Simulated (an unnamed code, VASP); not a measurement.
Cu2SnO: VASP beside the unnamed code

```
Cu Sn O
1.0
     4.94030    0.00000    0.00000
     0.00000    4.94030    0.00000
     0.00000    0.00000    2.74341
Cu Sn O
2 1 1
Direct
  0.50000 0.00000 0.00000
  0.00000 0.50000 0.00000
  0.00000 0.00000 0.00000
  0.50000 0.50000 0.50000
```

Change from the starting cell: species swapped into the CaFeO2 type (P4/mmm, No. 123).

Alike in both runs: functional PBE; k mesh 10 × 10 × 16; occupations gaussian, width 0.1 eV; no spin polarisation.

The unnamed code relaxed the structure, and its values are those at the end. VASP's run is a single point on that final structure, the one shown.

```csv
,VASP,unnamed code
version,VASP 6.6.1,unnamed code
potentials or method,"VASP PAW PBE potentials, release 64 (Cu, Sn_d, O)","scalar-relativistic, plane waves, PAW"
plane-wave cutoff (eV),600,420
valence electrons in the cell,42,58
```

The unnamed code gave:

```
gap on the k mesh at the Fermi level (eV) : none
pressure (GPa)                            : 0.0
```

**Question.** What did VASP give for the same quantities?

**Answer.** gap on the k mesh at the Fermi level (eV): none; pressure (GPa): 0.1.

A gap of «none» marks a metal or a gap that the smearing closes. VASP's potentials hold 42 valence electrons a cell and the unnamed code's 58, so a difference there can come from the potentials and not from the codes.

Time and hardware:

|  | VASP | unnamed code |
| --- | --- | --- |
| wall time | not given | 76 s |
| run on | 1 core | 1 thread |
| processor | virtual AMD Turin | Intel Xeon 6975P-C (Granite Rapids) |
| launch command | `mpirun -np 1 vasp_std > vasp.out` | `dft run input.yaml --threads 1 --pin off --max-ram 2560MiB --backend cpu --events-out ev --progress --plain --runs-dir out` |

Each run was timed once on a shared host, so it is rough. The unnamed code's time covers its whole relaxation, of 6 steps. The unnamed code was a development build.
